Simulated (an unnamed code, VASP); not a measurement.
## AlN in VASP and in the unnamed code

```
Al N
1.0
    -2.88432    2.88432    2.48424
     2.88432   -2.88432    2.48424
     2.88432    2.88432   -2.48424
Al N
4 4
Direct
  0.49384 0.49383 0.40626
  0.08757 0.08757 0.59374
  0.50617 0.91243 0.00001
  0.91243 0.50616 0.99999
  0.99995 0.30633 0.30632
  0.00001 0.69363 0.69368
  0.30637 0.00005 0.30638
  0.69367 0.99999 0.69362
```

Alike in both runs: functional PBE; k mesh 6 × 6 × 6; occupations gaussian, width 0.1 eV; no spin polarisation.

The unnamed code relaxed the structure, and its values are those at the end. VASP's run is a single point on that final structure, the one shown.

```csv
,VASP,unnamed code
version,VASP 6.6.1,unnamed code
potentials or method,"VASP PAW PBE potentials, release 64 (Al, N)","scalar-relativistic, plane waves, PAW"
plane-wave cutoff (eV),520,420
valence electrons in the cell,32,32
```

```tsv
	VASP	unnamed code	unnamed code less VASP
gap on the k mesh at the Fermi level (eV)	none	none	-
pressure (GPa)	0.0	0.2	+0.20
rms of the force components (eV/Å)	0.012	0.012	-0.0001
```

A gap of «none» marks a metal or a gap that the smearing closes.

Run times:

- unnamed code: 83 s of wall time on 1 thread of an Intel Xeon at 2.7 GHz, started by `dft run input.yaml --threads 1 --pin off --max-ram 2560MiB --backend cpu --events-out ev --progress --plain --runs-dir out`.

Each time is that of a single run on a shared host, so it is rough. The unnamed code's time covers its whole relaxation, of 16 steps. The unnamed code was a development build.
